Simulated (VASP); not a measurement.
# TiCo in VASP: a series of runs, part 2 of 2

VASP 6.6.1.

### 3 Single point, PBE

INCAR reads:

```
SYSTEM = TiCo
PREC = Accurate
ENCUT = 520
EDIFF = 1E-6
ISMEAR = -1
SIGMA = 0.1723
LREAL = Auto
LASPH = .TRUE.
NELM = 80
ALGO = Normal
ISIF = 2
LWAVE = .FALSE.
LCHARG = .FALSE.
GGA = PE
NBANDS = 98
ISYM = 0
```

KPOINTS reads:

```
Automatic mesh
0
Gamma
  1 1 1
  0.25 0.25 0.25
```

POSCAR reads:

```
TiCo
1.0
    6.2119360000     -0.0237870000      0.0571590000
   -0.0237870000      6.3309150000     -0.1234120000
    0.0571590000     -0.1234120000      6.2827850000
Ti Co
8 8
Direct
    0.0382868308      0.3552564720      0.8925128704
    0.3043350125      0.6194720503      0.2839406091
    0.0988797305      0.9785187899      0.0719478853
    0.2550278144      0.1891630472      0.4401259720
    0.5497504590      0.5304569479      0.8456465670
    0.6043874122      0.9356240873      0.1930363779
    0.8654948026      0.8488490637      0.6523250984
    0.6979518380      0.1822359138      0.5825276322
    0.4895286915      0.8543353254      0.5440468297
    0.8415176240      0.6067207374      0.1469487359
    0.9999137627      0.5223469956      0.4855887662
    0.4475301607      0.2495972191      0.0707579386
    0.3037640296      0.0369788163      0.8196942568
    0.8031092448      0.2600631606      0.1392587831
    0.2240058252      0.7069303910      0.8235081647
    0.5495767879      0.4807722797      0.4165450209
```

Potentials or basis: VASP PAW PBE potentials, release 64 (Ti_sv, Co).

Launch:

```
$ cat potpaw_PBE.64/Ti_sv/POTCAR potpaw_PBE.64/Co/POTCAR > POTCAR
$ mpirun -np 1 vasp_std > vasp.out
```

OUTCAR:

```text
SYSTEM = TiCo
   PREC = Accurate
   ENCUT = 520
   EDIFF = 1E-6
   ISMEAR = -1
   LREAL = Auto
   LASPH = .TRUE.
   NELM = 80
   ISIF = 2
   GGA = PE
   ISYM = 0

 ion  position               nearest neighbor table
   1  0.038  0.355  0.893-  14 2.21  10 2.52  15 2.55  13 2.63   3 2.71  11 2.82  12 2.89
   2  0.304  0.619  0.284-  16 1.98  11 2.35   9 2.46   6 2.79  12 2.80  10 3.02  15 3.02
   3  0.099  0.979  0.072-  13 2.06  15 2.40  14 2.59   1 2.71  12 2.75   4 2.81  10 2.88
   4  0.255  0.189  0.440-  16 2.60  13 2.63  12 2.63  11 2.65   9 2.69   3 2.81   8 2.91
   5  0.550  0.530  0.846-  15 2.33  12 2.39  10 2.67  16 2.70   8 2.85   9 2.88
   6  0.604  0.936  0.193-   9 2.38  12 2.38  14 2.42  10 2.56   2 2.79   8 2.92
   7  0.865  0.849  0.652-   8 2.42  11 2.43   9 2.45  15 2.67
   8  0.698  0.182  0.583-  16 2.39   7 2.42   9 2.44   5 2.85  14 2.91   4 2.91   6 2.92  11 2.92
                            13 3.00
   9  0.490  0.854  0.544-  13 2.34   6 2.38   8 2.44   7 2.45   2 2.46  16 2.50  15 2.58   4 2.69
                             5 2.88
  10  0.842  0.607  0.147-  14 2.20  11 2.44   1 2.52   6 2.56  16 2.60   5 2.67   3 2.88   2 3.02
[... 10 lines left out ...]
  16  0.550  0.481  0.417-   2 1.98   8 2.39   9 2.50   4 2.60  10 2.60  12 2.66  14 2.69   5 2.70
                            11 2.85

IMPORTANT INFORMATION: All symmetrisations will be switched off!
NOSYMM: (Re-)initialisation of all symmetry stuff for point group C_1.

----------------------------------------------------------------------------------------

                                     Primitive cell

  volume of cell :     246.9661

  direct lattice vectors                    reciprocal lattice vectors
     6.211936000 -0.023787000  0.057159000     0.160995990  0.000576575 -0.001453370
    -0.023787000  6.330915000 -0.123412000     0.000576575  0.158017621  0.003098676
     0.057159000 -0.123412000  6.282785000    -0.001453370  0.003098676  0.159239173

  length of vectors
     6.212244509  6.332162433  6.284256919     0.161003583  0.158049052  0.159275950

  position of ions in fractional coordinates (direct lattice)
[... 108 lines left out ...]
   GGA     = PE    functional components
   LHFCALC =     F    Hartree Fock is set to
   AEXX    =    0.0000 exact exchange contribution
   IVDW    =     0    specifies the selected vdW correction
   LEPSILON=     F    determine dielectric tensor
   LRPA    =     F    only Hartree local field effects (RPA)
 non-spin polarized calculation
  energy-cutoff  :      520.00
  volume of cell :      246.97
 maximum number of plane-waves:      6642
 NGX is ok and might be reduce to    48
   NGX = 23   NGY = 23   NGZ = 23

 number of electron     167.9999999 magnetization

 Free energy of the ion-electron system (eV)
  ---------------------------------------------------
  ext. energy  EPLUGINS =         0.00000000
  ---------------------------------------------------
  free energy    TOTEN  =      -116.97802955 eV

  energy without entropy =     -114.92860860  energy(sigma->0) =     -115.95331907

 E-fermi :   7.9350     XC(G=0): -11.6504

 val. band max:        7.9341369969   @ k =   0.2500   0.2500   0.2500
 cond. band min:       7.9717009067   @ k =   0.2500   0.2500   0.2500
 fundamental gap:      0.0375639098
 Fermi energy:         7.9349883056

 k-point     1 :       0.2500    0.2500    0.2500
  band No.  band energies     occupation
      1     -49.2299      2.00000
      2     -49.1604      2.00000
      3     -49.0187      2.00000
      4     -49.0120      2.00000
      5     -49.0025      2.00000
      6     -48.8683      2.00000
[... 88 lines left out ...]
     95       8.8844      0.00806
     96       9.0339      0.00339
 [bands above 96 left out]

------------------------ aborting loop because EDIFF is reached ----------------------------------------

  FORCE on cell =-STRESS in cart. coord.  units (eV):
  Direction    XX          YY          ZZ          XY          YZ          ZX
  --------------------------------------------------------------------------------------
  -------------------------------------------------------------------------------------
  Total       -6.9066801      2.8097555    -13.0768582     -1.3156127     -0.8279646     -0.2642682
  in kB      -44.8066657     18.2281175    -84.8353200     -8.5349569     -5.3713700     -1.7144237
  external PRESSURE =     -37.1379561 kB  Pullay stress =       0.0000000 kB

 VOLUME and BASIS-vectors are now :
 -----------------------------------------------------------------------------
  energy-cutoff  :      520.00
  volume of cell :      246.97
      direct lattice vectors                 reciprocal lattice vectors
     6.211936000 -0.023787000  0.057159000     0.160995990  0.000576575 -0.001453370
    -0.023787000  6.330915000 -0.123412000     0.000576575  0.158017621  0.003098676
     0.057159000 -0.123412000  6.282785000    -0.001453370  0.003098676  0.159239173

 POSITION                                       TOTAL-FORCE (eV/Angst)
 -----------------------------------------------------------------------------------
      0.28040      2.13804      5.56581         1.060656      1.213146     -1.065540
      1.89200      3.87954      1.72488        -2.815762      0.702822     -1.271420
      0.59507      6.18369      0.33692        -1.879892     -1.347678      2.102613
      1.60487      1.13719      2.75645        -0.601840      0.585109      0.811741
      3.45073      3.24084      5.27897        -0.132575      0.354030      0.057354
      3.74319      5.88516      1.13188         0.466174     -0.975196     -0.829352
[... 8 lines left out ...]
      1.42176      4.36856      5.09949        -0.390458     -2.026771     -0.252935
      3.42631      2.97925      2.58914         3.396745     -1.024545      0.168903
 -----------------------------------------------------------------------------------
    total drift:                                0.012478     -0.018369      0.004841

  FREE ENERGIE OF THE ION-ELECTRON SYSTEM (eV)
  ---------------------------------------------------
  free  energy   TOTEN  =      -116.9780295462 eV

  energy  without entropy=     -114.9286086027  energy(sigma->0) =     -115.95331907
```

stdout:

```text
POSCAR found type information on POSCAR TiCo
 POSCAR found :  2 types and      16 ions
 scaLAPACK will be used
 LDA part: xc-table for (Slater+PW92), standard interpolation
 POSCAR, INCAR and KPOINTS ok, starting setup
 FFT: planning ... GRIDC
 FFT: planning ... GRID_SOFT
 FFT: planning ... GRID
 WAVECAR not read
 entering main loop
```

It took 3.4 min on 1 thread of Intel Xeon 8259CL, shared host; peak memory 0.34 GiB.

Results:

```
Free energy   : -116.9780 eV
Pressure      : -3.7 GPa
Largest force : 3.552 eV/Å
```

Forces on the atoms (eV/Å):
```
Ti   1.061  1.213 -1.066
Ti  -2.816  0.703 -1.271
Ti  -1.880 -1.348  2.103
Ti  -0.602  0.585  0.812
Ti  -0.133  0.354  0.057
Ti   0.466 -0.975 -0.829
Ti   1.030 -1.477 -0.072
Ti  -0.025  1.493  0.016
Co  -0.334 -0.130  0.653
Co   0.534  1.786 -0.324
Co  -0.901 -0.800  0.580
Co  -0.890  0.369  0.342
Co   1.094  2.308 -2.039
Co   0.389 -1.029  1.122
Co  -0.390 -2.027 -0.253
Co   3.397 -1.025  0.169
```

Caveat: the k points lie up to 1.01 Å⁻¹ apart, too coarse for converged energies, forces and pressures; atoms lie so close that the PAW spheres overlap strongly, which falsifies energies and pressures; the atoms stand as in a frame of molecular dynamics; the run has no spin polarisation.

### 4 Single point, PBE

INCAR reads:

```
PREC     = Accurate       # precision mode
ENCUT    = 520            # plane-wave cutoff, eV
EDIFF    = 1E-6           # SCF threshold, eV
ISMEAR   = -1             # smearing method
SIGMA    = 0.1723         # smearing width, eV
LREAL    = Auto         
LASPH    = T              # aspherical terms in the spheres
NELM     = 80             # most SCF steps
ALGO     = Normal         # electronic algorithm
ISIF     = 2              # what is computed and relaxed
LWAVE    = F              # write WAVECAR
LCHARG   = T              # write CHGCAR
GGA      = PE             # functional
LELF     = T              # ELF
LVHAR    = T            
NBANDS   = 98             # bands
ISYM     = 0
```

KPOINTS is that of step 3.

POSCAR reads:

```
TiCo
1.0
    6.2119360000     -0.0237870000      0.0571590000
   -0.0237870000      6.3309150000     -0.1234120000
    0.0571590000     -0.1234120000      6.2827850000
Ti Co
8 8
Direct
    0.1134351590      0.3509303198      0.8993269979
    0.2825004371      0.6224807379      0.2806437194
    0.0691384862      1.0432547785      0.1449999120
    0.3346532935      0.2205991452      0.4523793404
    0.6661969692      0.5703769748      0.8705824265
    0.5569828783      0.9314546396      0.1508864454
    0.9267638646      0.7579790107      0.5735970290
    0.7416367469      0.1458713732      0.7164372270
    0.5457372498      0.7809243158      0.5058342178
    0.9202690154      0.6801156598      0.1595144155
    0.9625016178      0.3445166603      0.4930206684
    0.4393424072      0.2279642848      0.1161789168
    0.3177657563      0.0084099323      0.7974335766
    0.8677397845      0.3110978075      0.1306019646
    0.2942199344      0.6740408949      0.7973373938
    0.6066597392      0.4812243766      0.3654264468
```

Launch:

```
$ cat potpaw_PBE.64/Ti_sv/POTCAR potpaw_PBE.64/Co/POTCAR > POTCAR
$ mpirun -np 1 vasp_std > vasp.out
```

It took 4.2 min on 1 thread of Intel Xeon 8259CL, shared host; peak memory 0.33 GiB.

Results (log left out):

| Item | Value |
| --- | --- |
| Free energy | -116.6212 eV |
| Pressure | -3.0 GPa |
| Largest force | 3.456 eV/Å |

Forces in eV/Å, atoms in the order of the input:
```
Ti   1.756  1.710 -2.436
Ti  -1.225 -0.074 -0.747
Ti  -0.058 -2.829  0.236
Ti  -0.092 -0.631  2.593
Ti  -0.963 -0.886 -0.072
Ti   1.844 -1.585 -0.007
Ti   0.849 -0.255 -0.563
Ti  -0.821 -0.136  0.200
Co  -0.211  2.447  1.889
Co  -0.349  0.267  0.294
Co   0.150  0.731  0.339
Co   0.410  2.494 -2.172
Co   0.307  1.190 -0.052
Co  -2.794 -0.196  0.414
Co  -0.216 -0.906  0.291
Co   1.411 -1.341 -0.208
```

Stress tensor (GPa, compression positive):
```
-3.47 -0.25 -1.11
-0.25  2.60  0.00
-1.11  0.00 -8.04
```

Levels at points of the mesh, in eV from the Fermi level:
| k point | band 80 | band 81 | band 82 | band 83 | band 84 | band 85 | band 86 | band 87 | band 88 | band 89 |
| --- | --- | --- | --- | --- | --- | --- | --- | --- | --- | --- |
| (0.25, 0.25, 0.25) | -0.48 | -0.36 | -0.17 | -0.08 | -0.02 | 0.02 | 0.07 | 0.22 | 0.32 | 0.45 |

Caveat: the k points lie up to 1.01 Å⁻¹ apart, too coarse for converged energies, forces and pressures; the atoms stand as in a frame of molecular dynamics; the run has no spin polarisation. Spin polarisation is off, so any magnetic state and its effect on volume and gap are missing.

### 5 Molecular dynamics, PBE

INCAR reads:

```
SYSTEM = TiCo
PREC = Accurate ; ENCUT = 520
EDIFF = 1E-5 ; ISMEAR = -1
SIGMA = 0.1723 ; LREAL = Auto
LASPH = .True. ; NELM = 80
ALGO = Normal ; ISIF = 2
LWAVE = .False. ; LCHARG = .False.
GGA = PE ; NBANDS = 98
ISYM = 0 ; IBRION = 0
NSW = 40 ; POTIM = 3.0
TEBEG = 2000.0 ; TEEND = 2000.0
NELMIN = 4 ; RANDOM_SEED = 35062 0 0
MDALGO = 3 ; LANGEVIN_GAMMA = 5 5
```

KPOINTS is that of step 4.

POSCAR reads:

```
TiCo
1.0
    6.2119360000     -0.0237870000      0.0571590000
   -0.0237870000      6.3309150000     -0.1234120000
    0.0571590000     -0.1234120000      6.2827850000
Ti Co
8 8
Direct
    0.0225479699      0.3085122284      0.8801936623
    0.2023862300      0.5719308675      0.2562363052
    0.0263335457      0.9651114659      0.1315094886
    0.2598691826      0.2088088953      0.4800112690
    0.5611851951      0.5390561409      0.8982857774
    0.5760087123      0.9405210732      0.1230927132
    0.7542499251      0.8175725007      0.6589480005
    0.7009362450      0.2208116881      0.5483962920
    0.3045429768      0.8314002272      0.4456104293
    0.8235213840      0.6419347404      0.0945185232
    0.9379701825      0.6824281616      0.4816592712
    0.4576860540      0.2788801102      0.1094797683
    0.2762866438      0.0291471699      0.8012287698
    0.9238914493      0.3155191361      0.3321096675
    0.1929295084      0.6573199955      0.8815246927
    0.5652882870      0.5389573690      0.3555815546
```

Launch:

```
$ cat potpaw_PBE.64/Ti_sv/POTCAR potpaw_PBE.64/Co/POTCAR > POTCAR
$ mpirun -np 1 vasp_std > vasp.out
```

It took 51 min on 1 thread of AMD EPYC 7R43 (Zen 3), shared host; peak memory 0.33 GiB.

Caveat: the k points lie up to 1.01 Å⁻¹ apart, too coarse for converged energies, forces and pressures; atoms lie so close that the PAW spheres overlap strongly, which falsifies energies and pressures; the run has no spin polarisation. Spin polarisation is off, so any magnetic state and its effect on volume and gap are missing.

### 6 Summary

```csv
task,cell,pressure (GPa),largest force (eV/Å)
single point,"as given, atomic positions A",-3.5,2.59
single point,"as given, atomic positions B",-3.7,3.55
single point,"as given, atomic positions C",-3.0,3.46
molecular dynamics,"as given, atomic positions D",-,-
```

Alike in all rows: level PBE; potentials or basis VASP PAW PBE potentials, release 64 (Ti_sv, Co); no spin polarisation; k mesh 1 × 1 × 1, shifted; cutoff (eV) 520; smearing fermi-dirac 0.1723 eV.

Caveats: all runs use coarse meshes; the run has no spin polarisation; the atoms stand as in a frame of molecular dynamics (at least some runs); atoms lie so close that the PAW spheres overlap strongly, which falsifies energies and pressures (at least some runs).

Total energies depend on the potentials used, so only differences within one code and one set of settings carry meaning.
